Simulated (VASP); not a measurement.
# BN (R-3m) in VASP: a series of runs, part 2 of 2

VASP 6.6.1. Earlier steps stand in the parts before.

### 3 Single point, r2SCAN

This run uses another cell than the first one, of 9.44 Å³/atom.

Contents of POSCAR:

```
BN
1.0
    0.9041082852      0.5219871618      6.6710528508
   -0.9041082852      0.5219871618      6.6710528508
    0.0000000000     -1.0439743237      6.6710528508
B N
1 1
Direct
    0.0000000000      0.0000000000      0.0000000000
    0.5000000000      0.5000000000      0.5000000000
```

Contents of INCAR.step1:

```
SYSTEM = BN
PREC = Accurate ; ENCUT = 520
ISMEAR = 0 ; SIGMA = 0.1
LREAL = .False. ; LASPH = .True.
NELM = 60 ; NBANDS = 11
GGA = PE ; ALGO = Normal
EDIFF = 1E-4 ; LWAVE = .True.
LCHARG = .False.
```

Contents of INCAR.step2:

```
SYSTEM = BN
PREC = Accurate ; ENCUT = 520
EDIFF = 1E-7 ; ISMEAR = 0
SIGMA = 0.1 ; LREAL = .False.
LASPH = .True. ; NELM = 60
ALGO = Normal ; ISIF = 2
LWAVE = .False. ; LCHARG = .False.
METAGGA = R2SCAN ; LMIXTAU = .True.
NBANDS = 11 ; ISTART = 1
```

Contents of KPOINTS:

```
regular mesh
0
Gamma
  12 12 12
  0 0 0
```

Potentials or basis: VASP PAW PBE potentials, release 64 (B, N).

Launch:

```sh
cat potpaw_PBE.64/B/POTCAR potpaw_PBE.64/N/POTCAR > POTCAR
cp INCAR.step1 INCAR
mpirun -np 1 vasp_std > vasp.out
cp INCAR.step2 INCAR
mpirun -np 1 vasp_std > vasp.out
```

OUTCAR:

```text
SYSTEM = BN
   PREC = Accurate
   ENCUT = 520
   EDIFF = 1E-7
   ISMEAR = 0
   LREAL = .False.
   LASPH = .True.
   NELM = 60
   ISIF = 2
   METAGGA = R2SCAN
   ISTART = 1

 ion  position               nearest neighbor table
   1  0.000  0.000  0.000-
   2  0.500  0.500  0.500-

  LATTYP: Found a trigonal (rhomboedric) cell.
 ALAT       =     6.7522461838
 COS(alpha) =     0.9641429664

  Lattice vectors:

 A1 = (   0.9041082852,   0.5219871618,   6.6710528508)
 A2 = (  -0.9041082852,   0.5219871618,   6.6710528508)
 A3 = (   0.0000000000,  -1.0439743237,   6.6710528508)

Analysis of symmetry for initial positions (statically):
=====================================================================
 Subroutine PRICEL returns:
 Original cell was already a primitive cell.

 Routine SETGRP: Setting up the symmetry group for a
 trigonal (rhombohedral) supercell.

 Subroutine GETGRP returns: Found 12 space group operations
 (whereof 12 operations were pure point group operations)
 out of a pool of 12 trial point group operations.

The static configuration has the point symmetry D_3d.

Analysis of symmetry for dynamics (positions and initial velocities):
=====================================================================
 Subroutine PRICEL returns:
 Original cell was already a primitive cell.

 Routine SETGRP: Setting up the symmetry group for a
 trigonal (rhombohedral) supercell.

 Subroutine GETGRP returns: Found 12 space group operations
 (whereof 12 operations were pure point group operations)
 out of a pool of 12 trial point group operations.

The dynamic configuration has the point symmetry D_3d.

 Subroutine INISYM returns: Found 12 space group operations
 (whereof 12 operations are pure point group operations),
 and found     1 'primitive' translations

----------------------------------------------------------------------------------------

                                     Primitive cell

  volume of cell :      18.8897

  direct lattice vectors                    reciprocal lattice vectors
     0.904108285  0.521987162  6.671052851     0.553031101  0.319292655  0.049967125
    -0.904108285  0.521987162  6.671052851    -0.553031101  0.319292655  0.049967125
     0.000000000 -1.043974324  6.671052851     0.000000000 -0.638585310  0.049967125

  length of vectors
     6.752246184  6.752246184  6.752246184     0.640537205  0.640537205  0.640537205

  position of ions in fractional coordinates (direct lattice)
     0.000000000  0.000000000  0.000000000
     0.500000000  0.500000000  0.500000000

  ion indices of the primitive-cell ions
   primitive index   ion index
                 1           1
                 2           2

----------------------------------------------------------------------------------------

 KPOINTS: regular mesh

Automatic generation of k-mesh.
 Grid dimensions read from file:
 generate k-points for:   12   12   12

 Generating k-lattice:

  Cartesian coordinates                     Fractional coordinates (reciprocal lattice)
     0.046085925  0.026607721  0.004163927     0.083333333 -0.000000000  0.000000000
    -0.046085925  0.026607721  0.004163927    -0.000000000  0.083333333  0.000000000
     0.000000000 -0.053215442  0.004163927     0.000000000  0.000000000  0.083333333

  Length of vectors
     0.053378100  0.053378100  0.053378100

  Shift w.r.t. Gamma in fractional coordinates (k-lattice)
     0.000000000  0.000000000  0.000000000

 Subroutine IBZKPT returns following result:
 ===========================================

 Found    189 irreducible k-points:

 Following reciprocal coordinates:
            Coordinates               Weight
  0.000000  0.000000  0.000000      1.000000
  0.083333  0.000000  0.000000      6.000000
  0.166667  0.000000  0.000000      6.000000
  0.250000  0.000000  0.000000      6.000000
  0.333333  0.000000 -0.000000      6.000000
  0.416667 -0.000000  0.000000      6.000000
[... 16 lines left out ...]
  0.500000  0.166667 -0.000000     12.000000
 -0.416667  0.166667 -0.000000     12.000000
 [... further k-points ...]
   k-points           NKPTS =    189   k-points in BZ     NKDIM =    189   number of bands    NBANDS=     11
   number of dos      NEDOS =    301   number of ions     NIONS =      2
   total plane-waves  NPLWV = 125000
   dimension x,y,z NGX =    50 NGY =   50 NGZ =   50
   dimension x,y,z NGXF=   100 NGYF=  100 NGZF=  100
   ions per type =               1   1
   NGX,Y,Z   is equivalent  to a cutoff of  12.31, 12.31, 12.31 a.u.
   NGXF,Y,Z  is equivalent  to a cutoff of  24.62, 24.62, 24.62 a.u.
 SYSTEM =  BN
   PREC   = accura    normal or accurate (medium, high low for compatibility)
   ISTART =      1    job   : 0-new  1-cont  2-samecut
   ICHARG =      0    charge: 1-file 2-atom 10-const
   ISPIN  =      1    spin polarized calculation?
   LNONCOLLINEAR =      F non collinear calculations
   LSORBIT =      F    spin-orbit coupling
   LASPH  =      T    aspherical Exc in radial PAW
   ENCUT  =  520.0 eV  38.22 Ry    6.18 a.u.  12.55 12.55 12.55*2*pi/ulx,y,z
   NELM   =     60;   NELMIN=  2; NELMDL=  0     # of ELM steps
   EDIFF  = 0.1E-06   stopping-criterion for ELM
   LREAL  =      F    real-space projection
   EDIFFG = 0.1E-05   stopping-criterion for IOM
   NSW    =      0    number of steps for IOM
   IBRION =     -1    ionic relax: 0-MD 1-quasi-New 2-CG
   NFREE  =      0    steps in history (QN), initial steepest desc. (CG)
   ISIF   =      2    stress and relaxation
   ISYM   =      2    0-nonsym 1-usesym 2-fastsym
   POTIM  = 0.5000    time-step for ionic-motion
   TEBEG  =    0.0;   TEEND  =   0.0 temperature during run
   PSTRESS=    0.0 pullay stress
   NELECT =       8.0000    total number of electrons
   NUPDOWN=      -1.0000    fix difference up-down
   EMIN   =  10.00;   EMAX   =-10.00  energy-range for DOS
   EFERMI =   0.00;   METHOD = LEGACY
   ISMEAR =     0;   SIGMA  =   0.10  broadening in eV -4-tet -1-fermi 0-gaus
   EFERMI_NEDOS =   21; number of points for ismear=-14 and -15
   IALGO  =     38    algorithm
   IMIX   =      4    mixing-type and parameters
     AMIX     =   0.40;   BMIX     =  1.00
     AMIX_MAG =   1.60;   BMIX_MAG =  1.00
  volume/ion in A,a.u.               =       9.44        63.74
  Fermi-wavevector in a.u.,A,eV,Ry     =   1.229408  2.323245 20.564459  1.511445
  Thomas-Fermi vector in A             =   2.364297
   LORBIT       =      0    0 simple, 1 ext, 2 COOP (PROOUT), +10 PAW based schemes
   METAGGA = R2SCAN    functional components
   LHFCALC =     F    Hartree Fock is set to
   AEXX    =    0.0000 exact exchange contribution
   IVDW    =     0    specifies the selected vdW correction
   LEPSILON=     F    determine dielectric tensor
   LRPA    =     F    only Hartree local field effects (RPA)
 non-spin polarized calculation
 Gauss-broadening in eV      SIGMA  =   0.10
  energy-cutoff  :      520.00
  volume of cell :       18.89
 maximum number of plane-waves:       522
   NGX = 25   NGY = 25   NGZ = 25

 number of electron       7.9999999 magnetization

 Free energy of the ion-electron system (eV)
  ---------------------------------------------------
  ext. energy  EPLUGINS =         0.00000000
  ---------------------------------------------------
  free energy    TOTEN  =       -11.11588546 eV

  energy without entropy =      -11.10423739  energy(sigma->0) =      -11.11006143

 E-fermi :   4.0815     XC(G=0): -11.1278

 val. band max:        4.0762926885   @ k =  -0.1667   0.3333   0.1667
 cond. band min:       4.0870765668   @ k =   0.5000   0.1667  -0.0000
 fundamental gap:      0.0107838784
 Fermi energy:         4.0814560512

 k-point     1 :       0.0000    0.0000    0.0000
  band No.  band energies     occupation
      1     -19.1447      2.00000
      2     -12.4854      2.00000
      3      -4.1187      2.00000
      4      -1.6203      2.00000
      5       9.0720      0.00000
      6      13.6352      0.00000
      7      13.6352      0.00000
      8      16.4897      0.00000
      9      23.6434      0.00000
     10      26.9709      0.00000
     11      26.9709      0.00000
[... 309 lines left out ...]
 k-point    24 :      -0.4167    0.1667   -0.0000
  band No.  band energies     occupation
      1      -6.4568      2.00000
      2      -5.2704      2.00000
      3      -2.6607      2.00000
      4       4.2654      0.00929
      5       4.9007      0.00000
      6       4.9144      0.00000
      7      10.8950      0.00000
      8      14.3337      0.00000
      9      18.2349      0.00000
     10      21.3919      0.00000
     11      25.3991      0.00000

 [... further k-points ...]
[... 5 lines left out ...]
  --------------------------------------------------------------------------------------
  -------------------------------------------------------------------------------------
  Total        0.0152431      0.0152431     -0.0051916      0.0000000      0.0000000      0.0000000
  in kB        1.2928777      1.2928777     -0.4403407      0.0000000      0.0000000      0.0000000
  external PRESSURE =       0.7151383 kB  Pullay stress =       0.0000000 kB

 VOLUME and BASIS-vectors are now :
 -----------------------------------------------------------------------------
  energy-cutoff  :      520.00
  volume of cell :       18.89
      direct lattice vectors                 reciprocal lattice vectors
     0.904108285  0.521987162  6.671052851     0.553031101  0.319292655  0.049967125
    -0.904108285  0.521987162  6.671052851    -0.553031101  0.319292655  0.049967125
     0.000000000 -1.043974324  6.671052851     0.000000000 -0.638585310  0.049967125

 POSITION                                       TOTAL-FORCE (eV/Angst)
 -----------------------------------------------------------------------------------
      0.00000      0.00000      0.00000        -0.000000      0.000000      0.000000
      0.00000     -0.00000     10.00658         0.000000     -0.000000     -0.000000
 -----------------------------------------------------------------------------------
    total drift:                                0.000000     -0.000000      0.000000

  FREE ENERGIE OF THE ION-ELECTRON SYSTEM (eV)
  ---------------------------------------------------
  free  energy   TOTEN  =       -11.1158854639 eV

  energy  without entropy=      -11.1042373928  energy(sigma->0) =      -11.11006143
```

Wall time 15 min (1 thread of Intel Xeon 6975P-C (Granite Rapids), shared host); peak memory 0.39 GiB.

Results:

| Item | Value |
| --- | --- |
| Free energy | -11.1159 eV |
| Pressure | 0.1 GPa |
| Band gap on the k mesh | zero (bands 4 and 5 overlap by 3.20 eV) |

Levels at points of the mesh, in eV from the Fermi level:
```tsv
k point	band 1	band 2	band 3	band 4	band 5	band 6	band 7	band 8	band 9
(0.00, 0.00, 0.00)	-23.23	-16.57	-8.20	-5.70	4.99	9.55	9.55	12.41	19.56
(0.50, 0.00, 0.00)	-11.35	-10.46	-8.02	0.18	0.62	5.11	5.79	12.87	14.95
(0.50, 0.50, 0.00)	-11.35	-10.46	-8.03	0.28	0.52	5.11	5.86	12.49	14.95
(0.50, 0.50, 0.50)	-23.23	-16.58	-7.53	-6.62	7.38	8.76	9.55	9.55	22.89
```

Caveat: the PAW data sets were made with another functional, which shifts forces and pressure a little.

### 4 Relaxation of cell and atoms, r2SCAN

Contents of POSCAR:

```
BN
1.0
    1.1790095309      0.6807014700      3.7553636911
   -1.1790095309      0.6807014700      3.7553636911
    0.0000000000     -1.3614029401      3.7553636911
B N
1 1
Direct
    0.0000000000      0.0000000000      0.0000000000
    0.5000000000      0.5000000000      0.5000000000
```

Contents of INCAR.step1:

```
SYSTEM = BN
ALGO = Normal
EDIFF = 1E-4
ENCUT = 600
GGA = PE
ISMEAR = 0
LASPH = .TRUE.
LCHARG = .FALSE.
LREAL = .FALSE.
LWAVE = .TRUE.
NELM = 80
PREC = Accurate
SIGMA = 0.1
```

Contents of INCAR.step2:

```
SYSTEM = BN
ALGO = Normal
EDIFF = 1E-6
EDIFFG = -0.04
ENCUT = 600
IBRION = 2
ISIF = 3
ISMEAR = 0
ISTART = 1
LASPH = .TRUE.
LCHARG = .FALSE.
LMIXTAU = .TRUE.
LREAL = .FALSE.
LWAVE = .FALSE.
METAGGA = R2SCAN
NELM = 80
NSW = 90
PREC = Accurate
SIGMA = 0.1
```

Contents of KPOINTS:

```
k-points
0
G
  12 12 12
  0 0 0
```

Launch:

```sh
cat potpaw_PBE.64/B/POTCAR potpaw_PBE.64/N/POTCAR > POTCAR
cp INCAR.step1 INCAR
mpirun -np 1 vasp_std > vasp.out
cp INCAR.step2 INCAR
mpirun -np 1 vasp_std > vasp.out
```

Wall time 24 min (1 thread of Intel Xeon 6975P-C (Granite Rapids), shared host); peak memory 0.21 GiB.

Results (log left out):

```
Free energy                           : -10.9152 eV
Relaxed volume                        : 7.48 Å³/atom
Relaxed cell                          : a = 5.181 Å, b = 5.181 Å, c = 5.181 Å, α = 20.53°, β = 20.53°, γ = 20.53°
Space group after relaxing (to 0.1 Å) : R-3m (No. 166)
Energy gained by relaxing             : 613.4 meV/atom
Ionic steps                           : 29
Pressure after relaxing               : -0.3 GPa
Band gap on the k mesh                : zero (bands 4 and 5 overlap by 3.91 eV)
```

Stress tensor (GPa, compression positive):
```
-0.63  0.00  0.00
 0.00 -0.63  0.00
 0.00  0.00  0.28
```

Step by step:
```tsv
step	energy change (eV)	largest force (eV/Å)	pressure (GPa)	volume (Å³)
1	0.0000	0.0000	-32.72	18.08
2	-0.5737	0.0000	0.34	13.67
3	-0.5737	0.0000	0.06	13.69
4	-0.5734	0.0000	-1.19	13.77
5	-0.5747	0.0000	-1.07	13.76
6	-0.5828	0.0000	-0.73	13.75
7	-0.6051	0.0000	-0.25	13.72
8	-0.6920	0.0000	-0.40	13.64
9	-0.9320	0.0000	6.06	13.38
10	-1.0106	0.0000	37.36	12.54
11	-1.0683	0.0000	21.86	12.87
12	-1.0602	0.0000	27.10	12.75
13	-1.0603	0.0000	27.09	12.75
14	-1.0605	0.0000	27.18	12.76
15	-1.0610	0.0000	27.31	12.76
16	-1.0618	0.0000	27.56	12.76
17	-1.0638	0.0000	28.05	12.77
18	-1.0670	0.0000	29.41	12.79
19	-1.0694	0.0000	29.16	12.80
20	-1.0766	0.0000	28.35	12.84
21	-1.0901	0.0000	26.85	12.93
22	-1.1144	0.0000	23.84	13.09
23	-1.1547	0.0000	18.18	13.43
24	-1.2031	0.0000	8.49	14.12
25	-1.2169	0.0000	-6.41	15.55
26	-1.2259	0.0000	-1.33	15.00
27	-1.2259	0.0000	-0.87	14.95
28	-1.2262	0.0000	-0.72	14.95
29	-1.2267	0.0000	-0.32	14.97
```

Final structure:
```
B N
1.0
     0.92317    0.53299    5.06974
    -0.92317    0.53299    5.06974
     0.00000   -1.06599    5.06974
B N
1 1
Direct
  0.00000 0.00000 0.00000
  0.50000 0.50000 0.50000
```

Levels at points of the mesh, in eV from the Fermi level:
| k point | band 1 | band 2 | band 3 | band 4 | band 5 | band 6 | band 7 | band 8 |
| --- | --- | --- | --- | --- | --- | --- | --- | --- |
| (0.00, 0.00, 0.00) | -22.54 | -15.71 | -9.31 | -1.80 | 9.09 | 9.09 | 10.41 | 21.72 |
| (0.50, 0.00, 0.00) | -11.45 | -9.81 | -7.46 | -0.62 | 1.11 | 4.93 | 5.42 | 14.24 |
| (0.50, 0.50, 0.00) | -11.40 | -9.83 | -7.59 | 0.19 | 0.25 | 4.92 | 6.21 | 12.50 |
| (0.50, 0.50, 0.50) | -22.49 | -16.17 | -6.53 | -5.39 | 9.09 | 9.09 | 15.32 | 18.27 |

Caveat: the volume moved by over 15 % at a fixed basis, so the end points are rough; the PAW data sets were made with another functional, which shifts forces and pressure a little.

### 5 Overview

```tsv
task	cell	cutoff (eV)	gap on the mesh (eV)	pressure (GPa)
single point	a = 3.995 Å, angles 34.3°, 2 atoms	520	none	-32.8
single point	a = 6.752 Å, angles 15.4°, 2 atoms	520	none	0.1
relaxation of cell and atoms	relaxed from a = 3.995 Å, angles 34.3°, 2 atoms	600	none	-0.3
```

Alike in all rows: level r2SCAN; potentials or basis VASP PAW PBE potentials, release 64 (B, N); no spin polarisation; k mesh 12 × 12 × 12; smearing gaussian 0.1 eV.

Caveats: the PAW data sets were made with another functional, which shifts forces and pressure a little; the cell stands under tension (at least some runs); the volume moved by over 15 % at a fixed basis, so the end points are rough (at least some runs).

Total energies depend on the potentials used, so only differences within one code and one set of settings carry meaning.
